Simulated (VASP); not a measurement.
Write the native input for VASP 6.6.1 that does the following.

- Task: electric field gradients
- Functional: PBEsol
- Potentials or basis: VASP PAW PBE potentials, release 64 (Ba_sv, Ti_sv, O)
- Cutoff: 520 eV
- k mesh: 8 × 8 × 8
- Occupations: fermi-dirac, width 0.05 eV
- Spin: no spin polarisation
- Dipole correction: no
- Further INCAR settings: ALGO = Normal; EDIFF = 1e-08; NBANDS = 28

The structure of BaTiO3 lies in POSCAR:

```
BaTiO3
1.0
    3.9841000000      0.0000000000      0.0000000000
    0.0000000000      2.8370500000      2.7604260000
    0.0000000000     -2.8370500000      2.7604260000
Ba Ti O
1 1 3
Direct
    0.0000000000      0.0000000000      0.0000000000
    0.5000000000      0.5079000000      0.5079000000
    0.0000000000      0.4921000000      0.4921000000
    0.5000000000      0.5025100000      0.9937100000
    0.5000000000      0.9937100000      0.5025100000
```

This cell differs from its parent crystal: zz strain of -3 %.

One way to write it, as run:

INCAR

```
SYSTEM = BaTiO3
  ALGO = Normal
  EDIFF = 1E-8
  ENCUT = 520
  GGA = PS
  GGA_COMPAT = .FALSE.
  ISIF = 2
  ISMEAR = -1
  LASPH = .TRUE.
  LCHARG = .FALSE.
  LEFG = .TRUE.
  LREAL = .FALSE.
  LWAVE = .FALSE.
  NBANDS = 28
  NELM = 120
  PREC = Accurate
  SIGMA = 0.05
```

KPOINTS

```
k-points
0
G
  8 8 8
  0 0 0
```

Potentials or basis: VASP PAW PBE potentials, release 64 (Ba_sv, Ti_sv, O).

Run with:

```bash
$ cat potpaw_PBE.64/Ba_sv/POTCAR potpaw_PBE.64/Ti_sv/POTCAR potpaw_PBE.64/O/POTCAR > POTCAR
$ mpirun -np 1 vasp_std > vasp.out
```

It gave:

| Property | Result |
| --- | --- |
| Pressure | 3.0 GPa |
| Largest force | 0.130 eV/Å |
| Band gap on the k mesh | 1.83 eV (least direct gap 1.92 eV) |
| Largest electric field gradient by atom | Ba -22.9; Ti -9.5; O +24.4, +18.2 (each value once) V/Å² |

Caveat: the cell differs from its parent crystal (zz strain of -3 %); the stress differs along the axes, from 0 to 7 GPa; without QUAD_EFG the Cq values of the log hold for a quadrupole moment of 1 mb, not for the nuclei; the PAW data sets were made with another functional, which shifts forces and pressure a little; spin-orbit coupling is left out, which moves the levels of the heavy elements.

Run time: 2.9 min on 1 thread of Oxide Virtual Turin-like Processor, on a shared host, peak memory 0.27 GiB.
